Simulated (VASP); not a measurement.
# Ru2Pt (P4/mmm) in VASP: single point with PBE

Aim: the single point of Ru2Pt with PBE.

Program: VASP 6.6.1. These are calculated values, not measurements. Logs are shortened: lines on timing, memory, paths and dates and some standing lists are left out, and cuts for length are marked.

## 1. The cell of the first run

The structure is tetragonal, space group P4/mmm (No. 123). The conventional cell has a = 3.908 Å, b = 3.908 Å, c = 2.575 Å, α = 90.00°, β = 90.00°, γ = 90.00°. Ru (site symmetry mmm) has 4 Pt at 2.34 Å and 6 Ru at 2.57 to 2.76 Å within 3.1 Å. Within 3.1 Å of Pt (site symmetry 4/mmm) lie 8 Ru at 2.34 Å and 2 Pt at 2.57 Å.

The cell was generated, and may not be a known phase.

## 2. Single point, PBE

INCAR

```
PREC = Accurate ; ENCUT = 500
EDIFF = 1E-6 ; ISMEAR = 0
SIGMA = 0.1 ; LREAL = False
LASPH = True ; NELM = 120
ALGO = Normal ; ISIF = 2
LWAVE = False ; LCHARG = False
GGA = PE ; NBANDS = 26
GGA_COMPAT = False
```

KPOINTS

```
Automatic mesh
0
Gamma
  4 4 6
```

POSCAR

```
Ru2Pt
1.0
    3.9084568900      0.0000000000      0.0000000000
    0.0000000000      3.9084568900      0.0000000000
    0.0000000000      0.0000000000      2.5747205200
Ru Pt
2 1
Direct
    0.0000000000      0.5000000000      0.5000000000
    0.5000000000      0.0000000000      0.5000000000
    0.0000000000      0.0000000000      0.0000000000
```

Potentials or basis: VASP PAW PBE potentials, release 64 (Ru_pv, Pt).

Launch:

```bash
cat potpaw_PBE.64/Ru_pv/POTCAR potpaw_PBE.64/Pt/POTCAR > POTCAR
mpirun -np 1 vasp_std > vasp.out
```

OUTCAR:

```text
PREC = Accurate
   ENCUT = 500
   EDIFF = 1E-6
   ISMEAR = 0
   LREAL = False
   LASPH = True
   NELM = 120
   ISIF = 2
   GGA = PE

 ion  position               nearest neighbor table
   1  0.000  0.500  0.500-   3 2.34   3 2.34   3 2.34   3 2.34   2 2.76   2 2.76   2 2.76   2 2.76

   2  0.500  0.000  0.500-   3 2.34   3 2.34   3 2.34   3 2.34   1 2.76   1 2.76   1 2.76   1 2.76

   3  0.000  0.000  0.000-   1 2.34   2 2.34   1 2.34   2 2.34   1 2.34   1 2.34   2 2.34   2 2.34

  LATTYP: Found a simple tetragonal cell.
 ALAT       =     3.9084568900
 C/A-ratio  =     0.6587562796

  Lattice vectors:

 A1 = (   3.9084568900,   0.0000000000,   0.0000000000)
 A2 = (   0.0000000000,   3.9084568900,   0.0000000000)
 A3 = (   0.0000000000,   0.0000000000,   2.5747205200)

Analysis of symmetry for initial positions (statically):
=====================================================================
 Subroutine PRICEL returns:
 Original cell was already a primitive cell.

 Routine SETGRP: Setting up the symmetry group for a
 simple tetragonal supercell.

 Subroutine GETGRP returns: Found 16 space group operations
 (whereof 16 operations were pure point group operations)
 out of a pool of 16 trial point group operations.

The static configuration has the point symmetry D_4h.

Analysis of symmetry for dynamics (positions and initial velocities):
=====================================================================
 Subroutine PRICEL returns:
 Original cell was already a primitive cell.

 Routine SETGRP: Setting up the symmetry group for a
 simple tetragonal supercell.

 Subroutine GETGRP returns: Found 16 space group operations
 (whereof 16 operations were pure point group operations)
 out of a pool of 16 trial point group operations.

The dynamic configuration has the point symmetry D_4h.

 Subroutine INISYM returns: Found 16 space group operations
 (whereof 16 operations are pure point group operations),
 and found     1 'primitive' translations

----------------------------------------------------------------------------------------

                                     Primitive cell

  volume of cell :      39.3315

  direct lattice vectors                    reciprocal lattice vectors
     3.908456890  0.000000000  0.000000000     0.255855451  0.000000000  0.000000000
     0.000000000  3.908456890  0.000000000     0.000000000  0.255855451  0.000000000
     0.000000000  0.000000000  2.574720520     0.000000000  0.000000000  0.388391669

  length of vectors
     3.908456890  3.908456890  2.574720520     0.255855451  0.255855451  0.388391669

  position of ions in fractional coordinates (direct lattice)
     0.000000000  0.500000000  0.500000000
     0.500000000  0.000000000  0.500000000
     0.000000000  0.000000000  0.000000000

  ion indices of the primitive-cell ions
   primitive index   ion index
                 1           1
                 2           2
                 3           3

----------------------------------------------------------------------------------------

 KPOINTS: Automatic mesh

Automatic generation of k-mesh.
 Grid dimensions read from file:
 generate k-points for:    4    4    6

 Generating k-lattice:

  Cartesian coordinates                     Fractional coordinates (reciprocal lattice)
     0.063963863  0.000000000  0.000000000     0.250000000  0.000000000  0.000000000
     0.000000000  0.063963863  0.000000000     0.000000000  0.250000000  0.000000000
     0.000000000  0.000000000  0.064731945     0.000000000  0.000000000  0.166666667

  Length of vectors
     0.063963863  0.063963863  0.064731945

  Shift w.r.t. Gamma in fractional coordinates (k-lattice)
     0.000000000  0.000000000  0.000000000

 Subroutine IBZKPT returns following result:
 ===========================================

 Found     24 irreducible k-points:

 Following reciprocal coordinates:
            Coordinates               Weight
  0.000000  0.000000  0.000000      1.000000
  0.250000  0.000000  0.000000      4.000000
  0.500000  0.000000  0.000000      2.000000
  0.250000  0.250000  0.000000      4.000000
  0.500000  0.250000  0.000000      4.000000
  0.500000  0.500000  0.000000      1.000000
[... 16 lines left out ...]
  0.500000  0.250000  0.500000      4.000000
  0.500000  0.500000  0.500000      1.000000
   k-points           NKPTS =     24   k-points in BZ     NKDIM =     24   number of bands    NBANDS=     26
   number of dos      NEDOS =    301   number of ions     NIONS =      3
   total plane-waves  NPLWV =  18000
   dimension x,y,z NGX =    30 NGY =   30 NGZ =   20
   dimension x,y,z NGXF=    60 NGYF=   60 NGZF=   40
   ions per type =               2   1
   NGX,Y,Z   is equivalent  to a cutoff of  12.76, 12.76, 12.91 a.u.
   NGXF,Y,Z  is equivalent  to a cutoff of  25.52, 25.52, 25.83 a.u.
 SYSTEM =  unknown system
   PREC   = accura    normal or accurate (medium, high low for compatibility)
   ISTART =      0    job   : 0-new  1-cont  2-samecut
   ICHARG =      2    charge: 1-file 2-atom 10-const
   ISPIN  =      1    spin polarized calculation?
   LNONCOLLINEAR =      F non collinear calculations
   LSORBIT =      F    spin-orbit coupling
   LASPH  =      T    aspherical Exc in radial PAW
   ENCUT  =  500.0 eV  36.75 Ry    6.06 a.u.   7.13  7.13  4.69*2*pi/ulx,y,z
   NELM   =    120;   NELMIN=  2; NELMDL= -5     # of ELM steps
   EDIFF  = 0.1E-05   stopping-criterion for ELM
   LREAL  =      F    real-space projection
   EDIFFG = 0.1E-04   stopping-criterion for IOM
   NSW    =      0    number of steps for IOM
   IBRION =     -1    ionic relax: 0-MD 1-quasi-New 2-CG
   NFREE  =      0    steps in history (QN), initial steepest desc. (CG)
   ISIF   =      2    stress and relaxation
   ISYM   =      2    0-nonsym 1-usesym 2-fastsym
   POTIM  = 0.5000    time-step for ionic-motion
   TEBEG  =    0.0;   TEEND  =   0.0 temperature during run
   PSTRESS=    0.0 pullay stress
   NELECT =      38.0000    total number of electrons
   NUPDOWN=      -1.0000    fix difference up-down
   EMIN   =  10.00;   EMAX   =-10.00  energy-range for DOS
   EFERMI =   0.00;   METHOD = LEGACY
   ISMEAR =     0;   SIGMA  =   0.10  broadening in eV -4-tet -1-fermi 0-gaus
   EFERMI_NEDOS =   21; number of points for ismear=-14 and -15
   IALGO  =     38    algorithm
   IMIX   =      4    mixing-type and parameters
     AMIX     =   0.40;   BMIX     =  1.00
     AMIX_MAG =   1.60;   BMIX_MAG =  1.00
  volume/ion in A,a.u.               =      13.11        88.47
  Fermi-wavevector in a.u.,A,eV,Ry     =   1.618412  3.058355 35.637164  2.619258
  Thomas-Fermi vector in A             =   2.712679
   LORBIT       =      0    0 simple, 1 ext, 2 COOP (PROOUT), +10 PAW based schemes
   GGA     = PE    functional components
   LHFCALC =     F    Hartree Fock is set to
   AEXX    =    0.0000 exact exchange contribution
   IVDW    =     0    specifies the selected vdW correction
   LEPSILON=     F    determine dielectric tensor
   LRPA    =     F    only Hartree local field effects (RPA)
 non-spin polarized calculation
 Gauss-broadening in eV      SIGMA  =   0.10
  energy-cutoff  :      500.00
  volume of cell :       39.33
 maximum number of plane-waves:      1009
 NGX is ok and might be reduce to    30
   NGX = 15   NGY = 15   NGZ =  9

 number of electron      37.9999996 magnetization

 Free energy of the ion-electron system (eV)
  ---------------------------------------------------
  ext. energy  EPLUGINS =         0.00000000
  ---------------------------------------------------
  free energy    TOTEN  =       -17.34947403 eV

  energy without entropy =      -17.32048372  energy(sigma->0) =      -17.33497887

 E-fermi :  13.8928     XC(G=0): -14.0433

 val. band max:       13.8910118907   @ k =   0.2500   0.2500   0.1667
 cond. band min:      13.9123965932   @ k =   0.5000   0.2500   0.3333
 fundamental gap:      0.0213847026
 Fermi energy:        13.8928332438

 k-point     1 :       0.0000    0.0000    0.0000
  band No.  band energies     occupation
      1     -29.4956      2.00000
      2     -29.4956      2.00000
      3     -28.7054      2.00000
      4     -28.7054      2.00000
      5     -28.6910      2.00000
      6     -28.6332      2.00000
[... 18 lines left out ...]
     25      24.8703      0.00000
     26      25.4739      0.00000

 k-point     2 :       0.2500    0.0000    0.0000
  band No.  band energies     occupation
      1     -29.5203      2.00000
      2     -29.4718      2.00000
      3     -28.7373      2.00000
      4     -28.7339      2.00000
      5     -28.6874      2.00000
      6     -28.6455      2.00000
[... 18 lines left out ...]
     25      24.5527      0.00000
     26      25.0354      0.00000

 k-point     3 :       0.5000    0.0000    0.0000
  band No.  band energies     occupation
      1     -29.5464      2.00000
      2     -29.4459      2.00000
      3     -28.7676      2.00000
      4     -28.7644      2.00000
      5     -28.6796      2.00000
      6     -28.6619      2.00000
[... 18 lines left out ...]
     25      23.9212      0.00000
     26      24.1414      0.00000

 k-point     4 :       0.2500    0.2500    0.0000
  band No.  band energies     occupation
      1     -29.6384      2.00000
      2     -29.3767      2.00000
      3     -28.8759      2.00000
      4     -28.6852      2.00000
      5     -28.6563      2.00000
      6     -28.6274      2.00000
[... 18 lines left out ...]
     25      21.5630      0.00000
     26      24.9011      0.00000
[... 496 lines left out ...]
      1     -29.5425      2.00000
      2     -29.5347      2.00000
      3     -29.4936      2.00000
      4     -29.3224      2.00000
      5     -28.7730      2.00000
      6     -28.5417      2.00000
[... 18 lines left out ...]
     25      22.2446      0.00000
     26      24.4604      0.00000

 k-point    23 :       0.5000    0.2500    0.5000
  band No.  band energies     occupation
      1     -29.5482      2.00000
      2     -29.5177      2.00000
      3     -29.4888      2.00000
      4     -29.2447      2.00000
      5     -28.8356      2.00000
      6     -28.5092      2.00000
[... 18 lines left out ...]
     25      20.7386      0.00000
     26      24.9016      0.00000

 k-point    24 :       0.5000    0.5000    0.5000
  band No.  band energies     occupation
      1     -29.5904      2.00000
      2     -29.4884      2.00000
      3     -29.4884      2.00000
      4     -29.1632      2.00000
      5     -28.9030      2.00000
      6     -28.4414      2.00000
[... 18 lines left out ...]
     25      18.3006      0.00000
     26      24.8990      0.00000

------------------------ aborting loop because EDIFF is reached ----------------------------------------

  FORCE on cell =-STRESS in cart. coord.  units (eV):
  Direction    XX          YY          ZZ          XY          YZ          ZX
  --------------------------------------------------------------------------------------
  -------------------------------------------------------------------------------------
  Total       30.8086654     30.8086654     30.7509810      0.0000000     -0.0000000      0.0000000
  in kB     1254.9970986   1254.9970986   1252.6473132      0.0000000     -0.0000000      0.0000000
  external PRESSURE =    1254.2138368 kB  Pullay stress =       0.0000000 kB

 VOLUME and BASIS-vectors are now :
 -----------------------------------------------------------------------------
  energy-cutoff  :      500.00
  volume of cell :       39.33
      direct lattice vectors                 reciprocal lattice vectors
     3.908456890  0.000000000  0.000000000     0.255855451  0.000000000  0.000000000
     0.000000000  3.908456890  0.000000000     0.000000000  0.255855451  0.000000000
     0.000000000  0.000000000  2.574720520     0.000000000  0.000000000  0.388391669

 POSITION                                       TOTAL-FORCE (eV/Angst)
 -----------------------------------------------------------------------------------
      0.00000      1.95423      1.28736         0.000000      0.000000      0.000000
      1.95423      0.00000      1.28736         0.000000      0.000000      0.000000
      0.00000      0.00000      0.00000         0.000000      0.000000      0.000000
 -----------------------------------------------------------------------------------
    total drift:                                0.000000      0.000000     -0.000000

  FREE ENERGIE OF THE ION-ELECTRON SYSTEM (eV)
  ---------------------------------------------------
  free  energy   TOTEN  =       -17.3494740305 eV

  energy  without entropy=      -17.3204837164  energy(sigma->0) =      -17.33497887
```

Run time: 21 s. Hardware: 1 thread of Intel Xeon (Emerald Rapids), shared host; peak memory 0.16 GiB.

Results:

| Item | Value |
| --- | --- |
| Free energy | -17.3495 eV |
| Pressure | 125.4 GPa |
| Band gap on the k mesh | zero (bands 19 and 20 overlap by 2.70 eV) |

Caveat: the k points lie up to 0.41 Å⁻¹ apart, too coarse for converged energies and pressures of a metal; spin-orbit coupling is left out, which moves the levels of the heavy elements.

The gap in the log of VASP goes by the Fermi energy; the results here count the filled bands.